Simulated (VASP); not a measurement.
# PbO (P4/nmm) in VASP: a series of runs, part 2 of 2

VASP 6.6.1.

### Step 5. Single point, PBE (uniaxial z strain +4.2%)

INCAR

```
PREC     = Accurate       # precision mode
ENCUT    = 600            # plane-wave cutoff, eV
EDIFF    = 1E-6           # SCF threshold, eV
ISMEAR   = -1             # smearing method
SIGMA    = 0.02           # smearing width, eV
LREAL    = False          # projectors in reciprocal space
LASPH    = True           # aspherical terms in the spheres
NELM     = 120            # most SCF steps
ALGO     = Normal         # electronic algorithm
ISIF     = 2              # what is computed and relaxed
LWAVE    = False          # write WAVECAR
LCHARG   = False          # write CHGCAR
GGA      = PE             # functional
NBANDS   = 28             # bands
GGA_COMPAT= False
```

KPOINTS

```
regular mesh
0
Gamma
  6 6 6
```

POSCAR

```
PbO
1.0
    3.9804039055      0.0000000000      0.0000000000
    0.0000000000      3.9804039055      0.0000000000
    0.0000000000      0.0000000000      5.2104512555
Pb O
2 2
Direct
    0.0000000000      0.5000000000      0.2281265129
    0.5000000000      0.0000000000      0.7718734871
    0.0000000000      0.0000000000      0.0000000000
    0.5000000000      0.5000000000      0.0000000000
```

Potentials or basis: VASP PAW PBE potentials, release 64 (Pb_d, O).

Command:

```sh
$ cat potpaw_PBE.64/Pb_d/POTCAR potpaw_PBE.64/O/POTCAR > POTCAR
$ mpirun -np 1 vasp_std > vasp.out
```

OUTCAR:

```text
PREC = Accurate
   ENCUT = 600
   EDIFF = 1E-6
   ISMEAR = -1
   LREAL = False
   LASPH = True
   NELM = 120
   ISIF = 2
   GGA = PE

 ion  position               nearest neighbor table
   1  0.000  0.500  0.228-   3 2.32   4 2.32   3 2.32   4 2.32   2 3.68   2 3.68   2 3.68   2 3.68
                             2 3.99   2 3.99   2 3.99   2 3.99
   2  0.500  0.000  0.772-   3 2.32   4 2.32   4 2.32   3 2.32   1 3.68   1 3.68   1 3.68   1 3.68
                             1 3.99   1 3.99   1 3.99   1 3.99
   3  0.000  0.000  0.000-   1 2.32   2 2.32   1 2.32   2 2.32
   4  0.500  0.500  0.000-   1 2.32   2 2.32   2 2.32   1 2.32

  LATTYP: Found a simple tetragonal cell.
 ALAT       =     3.9804039055
 C/A-ratio  =     1.3090257620

  Lattice vectors:

 A1 = (   3.9804039055,   0.0000000000,   0.0000000000)
 A2 = (   0.0000000000,   3.9804039055,   0.0000000000)
 A3 = (   0.0000000000,   0.0000000000,   5.2104512555)

Analysis of symmetry for initial positions (statically):
=====================================================================
 Subroutine PRICEL returns:
 Original cell was already a primitive cell.

[... 175 lines left out ...]
 E-fermi :   5.2339     XC(G=0):  -9.6017

 val. band max:        4.7980178583   @ k =   0.0000   0.0000   0.0000
 cond. band min:       6.1978805151   @ k =   0.5000   0.5000   0.0000
 fundamental gap:      1.3998626567
 Fermi energy:         5.2339187861

 k-point     1 :       0.0000    0.0000    0.0000
  band No.  band energies     occupation
      1     -13.5768      2.00000
      2     -13.0441      2.00000
      3     -11.2058      2.00000
      4     -11.2058      2.00000
      5     -11.1443      2.00000
      6     -11.1413      2.00000
[... 733 lines left out ...]
     27      14.4690      0.00000
     28      14.4690      0.00000

 [... further k-points ...]

------------------------ aborting loop because EDIFF is reached ----------------------------------------

  FORCE on cell =-STRESS in cart. coord.  units (eV):
  Direction    XX          YY          ZZ          XY          YZ          ZX
  --------------------------------------------------------------------------------------
  -------------------------------------------------------------------------------------
  Total        2.0741125      2.0741125      1.4863282      0.0000000      0.0000000      0.0000000
  in kB       40.2543923     40.2543923     28.8466697      0.0000000      0.0000000      0.0000000
  external PRESSURE =      36.4518181 kB  Pullay stress =       0.0000000 kB

 VOLUME and BASIS-vectors are now :
 -----------------------------------------------------------------------------
  energy-cutoff  :      600.00
  volume of cell :       82.55
      direct lattice vectors                 reciprocal lattice vectors
     3.980403905  0.000000000  0.000000000     0.251230786  0.000000000  0.000000000
     0.000000000  3.980403905  0.000000000     0.000000000  0.251230786  0.000000000
     0.000000000  0.000000000  5.210451255     0.000000000  0.000000000  0.191921957

 POSITION                                       TOTAL-FORCE (eV/Angst)
 -----------------------------------------------------------------------------------
      0.00000      1.99020      1.18864         0.000000      0.000000      0.405855
      1.99020      0.00000      4.02181        -0.000000      0.000000     -0.405855
      0.00000      0.00000      0.00000         0.000000      0.000000      0.000000
      1.99020      1.99020      0.00000        -0.000000     -0.000000      0.000000
 -----------------------------------------------------------------------------------
    total drift:                                0.000000     -0.000000     -0.000000

  FREE ENERGIE OF THE ION-ELECTRON SYSTEM (eV)
  ---------------------------------------------------
  free  energy   TOTEN  =       -21.4600751847 eV

  energy  without entropy=      -21.4600751847  energy(sigma->0) =      -21.46007518
```

OSZICAR:

```text
N       E                     dE             d eps       ncg     rms          rms(c)
DAV:   1     0.486755337820E+03    0.48676E+03   -0.21192E+04  2240   0.186E+03
DAV:   2     0.423055914115E+02   -0.44445E+03   -0.42681E+03  2308   0.480E+02
DAV:   3    -0.229230168777E+02   -0.65229E+02   -0.63746E+02  2792   0.191E+02
DAV:   4    -0.260762958356E+02   -0.31533E+01   -0.31391E+01  2584   0.432E+01
DAV:   5    -0.261751731019E+02   -0.98877E-01   -0.98866E-01  2548   0.841E+00    0.124E+01
DAV:   6    -0.216388430323E+02    0.45363E+01   -0.24649E+01  3280   0.396E+01    0.537E+00
DAV:   7    -0.214903358900E+02    0.14851E+00   -0.28769E+00  2748   0.120E+01    0.251E+00
DAV:   8    -0.214693331604E+02    0.21003E-01   -0.52345E-01  2460   0.481E+00    0.830E-01
DAV:   9    -0.214587981658E+02    0.10535E-01   -0.61190E-02  3628   0.203E+00    0.277E-01
DAV:  10    -0.214603396817E+02   -0.15415E-02   -0.12808E-02  2608   0.763E-01    0.100E-01
DAV:  11    -0.214601233097E+02    0.21637E-03   -0.25557E-03  3388   0.404E-01    0.677E-02
DAV:  12    -0.214600801145E+02    0.43195E-04   -0.34082E-04  3164   0.180E-01    0.255E-02
DAV:  13    -0.214600765126E+02    0.36019E-05   -0.63929E-05  2476   0.514E-02    0.627E-03
DAV:  14    -0.214600753978E+02    0.11149E-05   -0.43286E-06  2408   0.238E-02    0.144E-03
DAV:  15    -0.214600751847E+02    0.21310E-06   -0.80080E-07  1468   0.632E-03
   1 F= -.21460075E+02 E0= -.21460075E+02  d E =-.289295E-11
```

It took 61 s on 1 thread of Intel Xeon 8481C, shared host; peak memory 0.25 GiB.

What came out:

- Free energy: -21.4601 eV
- Pressure: 3.6 GPa
- Largest force: 0.406 eV/Å
- Band gap on the k mesh: 1.40 eV (least direct gap 2.20 eV)

Forces on the atoms (eV/Å):
```
Pb   0.000  0.000  0.406
Pb   0.000  0.000 -0.406
O    0.000  0.000  0.000
O    0.000  0.000  0.000
```

Caveat: the cell differs from its parent crystal (uniaxial z strain +4.2%); the cell stands under pressure; spin-orbit coupling is left out, which moves the levels of the heavy elements. A k mesh can miss the band edges.

### Step 6. Overview

| level | cell | cutoff (eV) | smearing | gap on the mesh (eV) | pressure (GPa) | largest force (eV/Å) |
| --- | --- | --- | --- | --- | --- | --- |
| PBE | a = 3.931, b = 3.931, c = 5.102 Å, 4 atoms, epitaxial xy strain -1.2% | 520 | fermi-dirac 0.02 eV | 1.15 | 5.6 | 0.43 |
| r2SCAN | a = 3.931, b = 3.931, c = 5.102 Å, 4 atoms, epitaxial xy strain -1.2% | 520 | gaussian 0.01 eV | 1.45 | 2.8 | 0.10 |
| r2SCAN | a = 3.980, b = 3.980, c = 5.210 Å, 4 atoms, uniaxial z strain +4.2% | 520 | gaussian 0.01 eV | 1.71 | 0.9 | 0.10 |
| PBE | a = 3.980, b = 3.980, c = 5.210 Å, 4 atoms, uniaxial z strain +4.2% | 600 | fermi-dirac 0.02 eV | 1.40 | 3.6 | 0.41 |

Alike in all rows: task single point; potentials or basis VASP PAW PBE potentials, release 64 (Pb_d, O); no spin polarisation; k mesh 6 × 6 × 6.

Caveats: spin-orbit coupling is left out, which moves the levels of the heavy elements; the cell stands under pressure (at least some runs); the PAW data sets were made with another functional, which shifts forces and pressure a little (at least some runs).

Absolute energies hang on the potentials; compare differences alone.
